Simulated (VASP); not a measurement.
# CsSi4Sb2 (Fmmm) in VASP: relaxation of shape and atoms at fixed volume with PBE

Aim: the relaxation of shape and atoms at fixed volume of CsSi4Sb2 with PBE.

Everything below comes from runs of VASP 6.6.1. Logs are shortened: lines on timing, memory, paths and dates and some standing lists are left out, and cuts for length are marked.

### Step 1. The cell of the first run

Symmetry: Fmmm, No. 69, orthorhombic system. The conventional cell has a = 7.282 Å, b = 8.890 Å, c = 10.831 Å, α = 90.00°, β = 90.00°, γ = 90.00°. Cs (site symmetry mmm) has 16 Si at 3.51 to 4.41 Å and 8 Sb at 3.95 Å within 4.6 Å. Si (site symmetry m) has 2 Si at 2.27 to 2.31 Å and 2 Sb at 2.63 Å within 3.0 Å. Within 3.5 Å of Sb (site symmetry 222) lie 4 Si at 2.63 Å.

### Step 2. Relaxation of shape and atoms at fixed volume, PBE (25.04 Å³/atom)

The input, INCAR:

```
ALGO = Normal
EDIFF = 1E-6
EDIFFG = -0.01
ENCUT = 600
GGA = PE
IBRION = 2
ISIF = 4
ISMEAR = 0
LASPH = T
LCHARG = F
LREAL = F
LWAVE = F
NELM = 80
NSW = 50
PREC = Accurate
SIGMA = 0.1
```

The input, KPOINTS:

```
k-points
0
Gamma
  6 6 6
```

The input, POSCAR:

```
CsSi4Sb2
1.0
    0.0000000000      5.4152506284      3.6408231317
    4.4450869773      0.0000000000      3.6408231317
    4.4450869773      5.4152506284      0.0000000000
Cs Si Sb
1 4 2
Direct
    0.0857118743      0.0857118743      0.9142881257
    0.6063720016      0.5650517470      0.1799475492
    0.5650517470      0.6063720016      0.6486287022
    0.3513712978      0.8200524508      0.4349482530
    0.8200524508      0.3513712978      0.3936279984
    0.8357118743      0.8357118743      0.6642881257
    0.3357118743      0.3357118743      0.1642881257
```

Potentials or basis: VASP PAW PBE potentials, release 64 (Cs_sv, Si, Sb).

Command:

```bash
$ cat potpaw_PBE.64/Cs_sv/POTCAR potpaw_PBE.64/Si/POTCAR potpaw_PBE.64/Sb/POTCAR > POTCAR
$ mpirun -np 1 vasp_std > vasp.out
```

OUTCAR:

```text
EDIFF = 1E-6
   EDIFFG = -0.01
   ENCUT = 600
   GGA = PE
   IBRION = 2
   ISIF = 4
   ISMEAR = 0
   LASPH = T
   LREAL = F
   NELM = 80
   NSW = 50
   PREC = Accurate

 ion  position               nearest neighbor table
   1  0.086  0.086  0.914-
   2  0.606  0.565  0.180-   4 2.27   5 2.31   7 2.63   6 2.63
   3  0.565  0.606  0.649-   5 2.27   4 2.31   7 2.63   6 2.63
   4  0.351  0.820  0.435-   2 2.27   3 2.31   6 2.63   7 2.63
   5  0.820  0.351  0.394-   3 2.27   2 2.31   6 2.63   7 2.63
   6  0.836  0.836  0.664-   4 2.63   5 2.63   2 2.63   3 2.63   7 3.64   7 3.64
   7  0.336  0.336  0.164-   2 2.63   3 2.63   4 2.63   5 2.63   6 3.64   6 3.64

  LATTYP: Found a face centered orthorhombic cell.
 ALAT       =     7.2816462634
 B/A-ratio  =     1.2209016523
 C/A-ratio  =     1.4873698701

  Lattice vectors:

 A1 = (   4.4450869773,   5.4152506284,   0.0000000000)
 A2 = (   0.0000000000,   5.4152506284,   3.6408231317)
 A3 = (   4.4450869773,   0.0000000000,   3.6408231317)

Analysis of symmetry for initial positions (statically):
=====================================================================
 Subroutine PRICEL returns:
 Original cell was already a primitive cell.

 Routine SETGRP: Setting up the symmetry group for a
 face centered orthorhombic supercell.

 Subroutine GETGRP returns: Found  8 space group operations
 (whereof  4 operations were pure point group operations)
 out of a pool of  8 trial point group operations.

The static configuration has the point symmetry C_2v.
 The point group associated with its full space group is D_2h.

Analysis of symmetry for dynamics (positions and initial velocities):
=====================================================================
 Subroutine PRICEL returns:
 Original cell was already a primitive cell.

 Routine SETGRP: Setting up the symmetry group for a
 face centered orthorhombic supercell.

 Subroutine GETGRP returns: Found  8 space group operations
 (whereof  4 operations were pure point group operations)
 out of a pool of  8 trial point group operations.

The dynamic configuration has the point symmetry C_2v.
 The point group associated with its full space group is D_2h.

 Subroutine INISYM returns: Found  8 space group operations
 (whereof  4 operations are pure point group operations),
 and found     1 'primitive' translations

----------------------------------------------------------------------------------------

                                     Primitive cell

  volume of cell :     175.2784

  direct lattice vectors                    reciprocal lattice vectors
     0.000000000  5.415250628  3.640823132    -0.112483738  0.092331830  0.137331582
     4.445086977  0.000000000  3.640823132     0.112483738 -0.092331830  0.137331582
     4.445086977  5.415250628  0.000000000     0.112483738  0.092331830 -0.137331582

  length of vectors
     6.525376039  5.745815113  7.005978704     0.200094282  0.200094282  0.200094282

  position of ions in fractional coordinates (direct lattice)
     0.085711874  0.085711874  0.914288126
     0.606372002  0.565051747  0.179947549
     0.565051747  0.606372002  0.648628702
     0.351371298  0.820052451  0.434948253
     0.820052451  0.351371298  0.393627998
     0.835711874  0.835711874  0.664288126
     0.335711874  0.335711874  0.164288126

  ion indices of the primitive-cell ions
   primitive index   ion index
                 1           1
                 2           2
                 3           3
                 4           4
                 5           5
                 6           6
                 7           7

----------------------------------------------------------------------------------------

 KPOINTS: k-points

Automatic generation of k-mesh.
 Grid dimensions read from file:
 generate k-points for:    6    6    6

 Generating k-lattice:

  Cartesian coordinates                     Fractional coordinates (reciprocal lattice)
    -0.018747290  0.015388638  0.022888597     0.166666667  0.000000000  0.000000000
     0.018747290 -0.015388638  0.022888597     0.000000000  0.166666667 -0.000000000
     0.018747290  0.015388638 -0.022888597     0.000000000 -0.000000000  0.166666667

  Length of vectors
     0.033349047  0.033349047  0.033349047

  Shift w.r.t. Gamma in fractional coordinates (k-lattice)
     0.000000000  0.000000000  0.000000000

 Subroutine IBZKPT returns following result:
 ===========================================

 Found     46 irreducible k-points:

 Following reciprocal coordinates:
            Coordinates               Weight
  0.000000  0.000000  0.000000      1.000000
  0.166667 -0.000000 -0.000000      8.000000
  0.333333 -0.000000 -0.000000      8.000000
  0.500000 -0.000000 -0.000000      4.000000
  0.166667  0.166667  0.000000      2.000000
  0.333333  0.166667 -0.000000      8.000000
[... 16 lines left out ...]
 -0.166667  0.166667  0.166667      8.000000
  0.500000  0.333333  0.166667      4.000000
 [... further k-points ...]
   k-points           NKPTS =     46   k-points in BZ     NKDIM =     46   number of bands    NBANDS=     21
   number of dos      NEDOS =    301   number of ions     NIONS =      7
   total plane-waves  NPLWV = 145152
   dimension x,y,z NGX =    54 NGY =   48 NGZ =   56
   dimension x,y,z NGXF=   108 NGYF=   96 NGZF=  112
   ions per type =               1   4   2
   NGX,Y,Z   is equivalent  to a cutoff of  13.76, 13.89, 13.29 a.u.
   NGXF,Y,Z  is equivalent  to a cutoff of  27.51, 27.78, 26.58 a.u.
 SYSTEM =  unknown system
   PREC   = accura    normal or accurate (medium, high low for compatibility)
   ISTART =      0    job   : 0-new  1-cont  2-samecut
   ICHARG =      2    charge: 1-file 2-atom 10-const
   ISPIN  =      1    spin polarized calculation?
   LNONCOLLINEAR =      F non collinear calculations
   LSORBIT =      F    spin-orbit coupling
   LASPH  =      T    aspherical Exc in radial PAW
   ENCUT  =  600.0 eV  44.10 Ry    6.64 a.u.  13.03 11.48 13.99*2*pi/ulx,y,z
   NELM   =     80;   NELMIN=  2; NELMDL= -5     # of ELM steps
   EDIFF  = 0.1E-05   stopping-criterion for ELM
   LREAL  =      F    real-space projection
   EDIFFG = -.1E-01   stopping-criterion for IOM
   NSW    =     50    number of steps for IOM
   IBRION =      2    ionic relax: 0-MD 1-quasi-New 2-CG
   NFREE  =      1    steps in history (QN), initial steepest desc. (CG)
   ISIF   =      4    stress and relaxation
   ISYM   =      2    0-nonsym 1-usesym 2-fastsym
   POTIM  = 0.5000    time-step for ionic-motion
   TEBEG  =    0.0;   TEEND  =   0.0 temperature during run
   PSTRESS=    0.0 pullay stress
   NELECT =      35.0000    total number of electrons
   NUPDOWN=      -1.0000    fix difference up-down
   EMIN   =  10.00;   EMAX   =-10.00  energy-range for DOS
   EFERMI =   0.00;   METHOD = LEGACY
   ISMEAR =     0;   SIGMA  =   0.10  broadening in eV -4-tet -1-fermi 0-gaus
   EFERMI_NEDOS =   21; number of points for ismear=-14 and -15
   IALGO  =     38    algorithm
   IMIX   =      4    mixing-type and parameters
     AMIX     =   0.40;   BMIX     =  1.00
     AMIX_MAG =   1.60;   BMIX_MAG =  1.00
  volume/ion in A,a.u.               =      25.04       168.98
  Fermi-wavevector in a.u.,A,eV,Ry     =   0.956874  1.808229 12.457599  0.915608
  Thomas-Fermi vector in A             =   2.085841
   LORBIT       =      0    0 simple, 1 ext, 2 COOP (PROOUT), +10 PAW based schemes
   GGA     = PE    functional components
   LHFCALC =     F    Hartree Fock is set to
   AEXX    =    0.0000 exact exchange contribution
   IVDW    =     0    specifies the selected vdW correction
   LEPSILON=     F    determine dielectric tensor
   LRPA    =     F    only Hartree local field effects (RPA)
 conjugate gradient relaxation of ions
 non-spin polarized calculation
 Gauss-broadening in eV      SIGMA  =   0.10
  energy-cutoff  :      600.00
  volume of cell :      175.28
 maximum number of plane-waves:      5906
 NGX is ok and might be reduce to    54

--------------------------------------- Ionic step        1  -------------------------------------------

 number of electron      35.0000000 magnetization

 Free energy of the ion-electron system (eV)
  ---------------------------------------------------
  ext. energy  EPLUGINS =         0.00000000
  ---------------------------------------------------
  free energy    TOTEN  =       -29.36261340 eV

  energy without entropy =      -29.34959353  energy(sigma->0) =      -29.35610346

------------------------ aborting loop because EDIFF is reached ----------------------------------------

  FORCE on cell =-STRESS in cart. coord.  units (eV):
  Direction    XX          YY          ZZ          XY          YZ          ZX
  --------------------------------------------------------------------------------------
  -------------------------------------------------------------------------------------
  Total        7.1451845      7.5280198      7.0360211      0.0000000      0.0000000      0.0000000
  in kB       65.3123976     68.8118023     64.3145620      0.0000000      0.0000000      0.0000000
  external PRESSURE =      66.1462539 kB  Pullay stress =       0.0000000 kB
[... 272 lines left out ...]
  energy  without entropy=      -29.3527466903  energy(sigma->0) =      -29.35905549

--------------------------------------- Ionic step        8  -------------------------------------------

 number of electron      34.9999999 magnetization

 Free energy of the ion-electron system (eV)
  ---------------------------------------------------
  ext. energy  EPLUGINS =         0.00000000
  ---------------------------------------------------
  free energy    TOTEN  =       -29.36539951 eV

  energy without entropy =      -29.35277519  energy(sigma->0) =      -29.35908735

 E-fermi :   6.5405     XC(G=0):  -9.4508

 val. band max:        6.5376963937   @ k =  -0.3333   0.1667   0.0000
 cond. band min:       6.5859438458   @ k =  -0.1667   0.5000   0.3333
 fundamental gap:      0.0482474521
 Fermi energy:         6.5405406848

 k-point     1 :       0.0000    0.0000    0.0000
  band No.  band energies     occupation
      1     -15.8508      2.00000
      2      -6.3279      2.00000
      3      -3.1231      2.00000
      4      -3.0877      2.00000
      5      -3.0157      2.00000
      6      -2.7901      2.00000
[... 550 lines left out ...]
      5      -3.2854      2.00000
      6      -2.8966      2.00000
[... 13 lines left out ...]
     20       7.9850      0.00000
     21       8.4100      0.00000

 [... further k-points ...]

------------------------ aborting loop because EDIFF is reached ----------------------------------------

  FORCE on cell =-STRESS in cart. coord.  units (eV):
  Direction    XX          YY          ZZ          XY          YZ          ZX
  --------------------------------------------------------------------------------------
  -------------------------------------------------------------------------------------
  Total        7.0632779      7.0717641      7.0697641      0.0000000      0.0000000      0.0000000
  in kB       64.5637096     64.6412794     64.6229980      0.0000000      0.0000000      0.0000000
  external PRESSURE =      64.6093290 kB  Pullay stress =       0.0000000 kB
[... 22 lines left out ...]
  FREE ENERGIE OF THE ION-ELECTRON SYSTEM (eV)
  ---------------------------------------------------
  free  energy   TOTEN  =       -29.3653995078 eV

  energy  without entropy=      -29.3527751853  energy(sigma->0) =      -29.35908735

 reached required accuracy - stopping structural energy minimisation
```

It took 29 min on 1 thread of Intel Xeon 8259CL, shared host; peak memory 0.52 GiB.

What came out:

- Free energy: -29.3654 eV
- Energy gained by relaxing: 0.4 meV/atom
- Ionic steps: 8
- Pressure after relaxing: 6.5 GPa
- Band gap on the k mesh: zero (an odd number of electrons rules out a gap without spin polarisation)

Step by step:
```csv
step,energy change (eV),largest force (eV/Å),pressure (GPa),volume (Å³)
1,0.0000,0.0801,6.61,175.28
2,-0.0014,0.0415,6.54,175.28
3,-0.0015,0.0566,6.52,175.28
4,-0.0025,0.0370,6.49,175.28
5,-0.0027,0.0319,6.47,175.28
6,-0.0027,0.0318,6.47,175.28
7,-0.0028,0.0192,6.46,175.28
8,-0.0028,0.0014,6.46,175.28
```

Final structure:
```
Cs Si Sb
1.0
     0.00000    5.45103    3.63408
     4.42410    0.00000    3.63408
     4.42410    5.45103    0.00000
Cs Si Sb
1 4 2
Cartesian
  4.4241 5.4510 0.6230
  3.2870 4.2913 4.2570
  5.5612 6.6108 4.2570
  5.5612 4.2913 4.2570
  3.2870 6.6108 4.2570
  6.6362 8.1765 6.0741
  2.2121 2.7255 2.4400
```

Levels at points of the mesh, in eV from the Fermi level:
```tsv
k point	band 16	band 17	band 18	band 19	band 20	band 21
(0.00, 0.00, 0.00)	-2.58	-0.23	0.73	0.95	1.28	1.57
(0.50, 0.00, 0.00)	-2.04	-1.38	0.22	0.96	1.43	1.54
(0.50, 0.50, 0.00)	-1.62	-1.24	-0.81	-0.64	1.12	1.76
(0.50, 0.00, 0.50)	-2.17	-1.27	-0.28	0.20	0.21	0.29
(0.00, 0.50, 0.50)	-1.64	0.16	0.78	1.22	1.22	1.62
```

Caveat: spin-orbit coupling is left out, which moves the levels of the heavy elements; an odd number of electrons without spin polarisation forces a metal; a magnetic or distorted state may lie lower.

The gap in the log of VASP goes by the Fermi energy; the results here count the filled bands.